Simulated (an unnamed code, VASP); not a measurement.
# Al9H in VASP and in the unnamed code

The input INCAR:

```
SYSTEM = Al9H
ALGO = Normal
DIPOL = 0.5 0.5 0.296
EDIFF = 1E-7
ENCUT = 520
GGA = PE
IDIPOL = 3
ISIF = 2
ISMEAR = 0
LASPH = .TRUE.
LCHARG = .FALSE.
LDIPOL = .TRUE.
LREAL = Auto
LWAVE = .FALSE.
NBANDS = 44
NELM = 60
PREC = Accurate
SIGMA = 0.1
```

The input KPOINTS:

```
k-points
0
G
  5 3 1
  0 0 0
```

Contents of POSCAR:

```
Al9H
1.0
    5.7070863106      0.0000000000      0.0000000000
   -1.4267715776      9.7014842380      0.0000000000
    0.0000000000      0.0000000000     22.7903703519
Al H
18 2
Direct
    0.2662216041      0.0648864163      0.1755127248
    0.7662216041      0.0648864163      0.1755127248
    0.3354806058      0.3419224231      0.2192029854
    0.8354806058      0.3419224231      0.2192029854
    0.1493324061      0.5973296244      0.2279410375
    0.6493324061      0.5973296244      0.2279410375
    0.4631842064      0.8527368258      0.2366790896
    0.9631842065      0.8527368258      0.2366790896
    0.0319772093      0.1277109169      0.2808262502
    0.5319772093      0.1277109169      0.2808262502
    0.0997917601      0.4042231294      0.3301071124
    0.5997917601      0.4042231294      0.3301071124
    0.4144000537      0.6596656514      0.3369822081
    0.9144000537      0.6596656514      0.3369822081
    0.2263076916      0.9110819252      0.3449259130
    0.7263076916      0.9110819252      0.3449259130
    0.2962427243      0.1814072004      0.3857054631
    0.7962427243      0.1814072004      0.3857054631
    0.6062643800      0.3777722722      0.4194916627
    0.6062643800      0.4714919451      0.4194916627
```

Input for the unnamed code:

```yaml
crystal:
  lattice:
    - [5.7070863106, 0.0, 0.0]
    - [-1.4267715776, 9.701484238, 0.0]
    - [0.0, 0.0, 22.7903703519]
  atoms:
    - { symbol: Al, position: [0.2662216041, 0.0648864163, 0.1755127248] }
    - { symbol: Al, position: [0.7662216041, 0.0648864163, 0.1755127248] }
    - { symbol: Al, position: [0.3354806058, 0.3419224231, 0.2192029854] }
    - { symbol: Al, position: [0.8354806058, 0.3419224231, 0.2192029854] }
    - { symbol: Al, position: [0.1493324061, 0.5973296244, 0.2279410375] }
    - { symbol: Al, position: [0.6493324061, 0.5973296244, 0.2279410375] }
    - { symbol: Al, position: [0.4631842064, 0.8527368258, 0.2366790896] }
    - { symbol: Al, position: [0.9631842065, 0.8527368258, 0.2366790896] }
    - { symbol: Al, position: [0.0319772093, 0.1277109169, 0.2808262502] }
    - { symbol: Al, position: [0.5319772093, 0.1277109169, 0.2808262502] }
    - { symbol: Al, position: [0.0997917601, 0.4042231294, 0.3301071124] }
    - { symbol: Al, position: [0.5997917601, 0.4042231294, 0.3301071124] }
    - { symbol: Al, position: [0.4144000537, 0.6596656514, 0.3369822081] }
    - { symbol: Al, position: [0.9144000537, 0.6596656514, 0.3369822081] }
    - { symbol: Al, position: [0.2263076916, 0.9110819252, 0.344925913] }
    - { symbol: Al, position: [0.7263076916, 0.9110819252, 0.344925913] }
    - { symbol: Al, position: [0.2962427243, 0.1814072004, 0.3857054631] }
    - { symbol: Al, position: [0.7962427243, 0.1814072004, 0.3857054631] }
    - { symbol: H, position: [0.60626438, 0.3777722722, 0.4194916627] }
    - { symbol: H, position: [0.60626438, 0.4714919451, 0.4194916627] }
basis:
  ecutwfc: 420
kpoints:
  mp_grid: { grid: [5, 3, 1] }
hamiltonian:
  xc: pbe
  pseudopotentials: { kind: paw, paw: { folder: soft_1 } }
scf:
  occupations: { method: gaussian, width: 0.1 }
output:
  forces: true
  eigenvalues: true
efield:
  axis: 3
  dipole_correction: true
  ramp_width: 0.04
```

Alike in both runs: task single point; functional PBE; k mesh 5 × 3 × 1; occupations gaussian, width 0.1 eV; no spin polarisation.

|  | VASP | unnamed code |
| --- | --- | --- |
| version | VASP 6.6.1 | unnamed code |
| potentials or method | VASP PAW PBE potentials, release 64 (Al, H) | scalar-relativistic, plane waves, PAW |
| plane-wave cutoff (eV) | 520 | 420 |
| valence electrons in the cell | 56 | 56 |

```tsv
	VASP	unnamed code	unnamed code less VASP
gap on the k mesh at the Fermi level (eV)	none	none	-
rms of the force components (eV/Å)	0.376	0.376	-0.0001
```

Atom by atom the forces differ by 0.001 eV/Å (rms over components). A gap of «none» marks a metal or a gap that the smearing closes.

Run times:

|  | VASP | unnamed code |
| --- | --- | --- |
| wall time | not given | 60 s |
| run on | 1 core | 1 thread |
| processor | Intel Xeon 8259CL | Arm Neoverse V1 |
| launch command | `mpirun -np 1 vasp_std > vasp.out` | `dft run input.yaml --threads 1 --pin off --max-ram 3072MiB --backend cpu --events-out ev --progress --plain --runs-dir out` |

Each run was timed once on a host shared with other jobs, which can slow it. A time includes anything else that the run computed. The unnamed code was a development build. These times show the scale of the cost.
